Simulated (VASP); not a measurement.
GaGe, 2 atoms in the cell. It takes space group Imm2 (No. 44, orthorhombic). The conventional cell has a = 4.057 Å, b = 4.139 Å, c = 5.796 Å, α = 90.00°, β = 90.00°, γ = 90.00°. Within 3.3 Å of Ge (site symmetry mm2) lie 4 Ga at 2.49 to 2.53 Å. Within 3.3 Å of Ga (site symmetry mm2) lie 4 Ge at 2.49 to 2.53 Å. 

| Item | Value |
| --- | --- |
| Program | VASP 6.6.1 |
| Task | single point |
| Functional | PBEsol |
| Potentials or basis | VASP PAW PBE potentials, release 64 (Ge_d, Ga_d) |
| Cutoff | 500 eV |
| k mesh | 8 × 8 × 8 |
| Occupations | fermi-dirac, width 0.05 eV |
| Spin | no spin polarisation |
| Dipole correction | no |
| Further INCAR settings | ALGO = Normal; EDIFF = 1e-06; NBANDS = 20 |

Potentials or basis: VASP PAW PBE potentials, release 64 (Ge_d, Ga_d).

Run with:

```console
$ cat potpaw_PBE.64/Ge_d/POTCAR potpaw_PBE.64/Ga_d/POTCAR > POTCAR
$ mpirun -np 1 vasp_std > vasp.out
```

Hardware: 1 thread of AMD EPYC (Zen 3), with other jobs on the host.

Problem. How long does it take, and how much memory?

Solution. It took 84 s on 1 thread of AMD EPYC (Zen 3), with other jobs on the host, peak memory 0.2 GiB. Counts: scf iterations 12, k points 95.
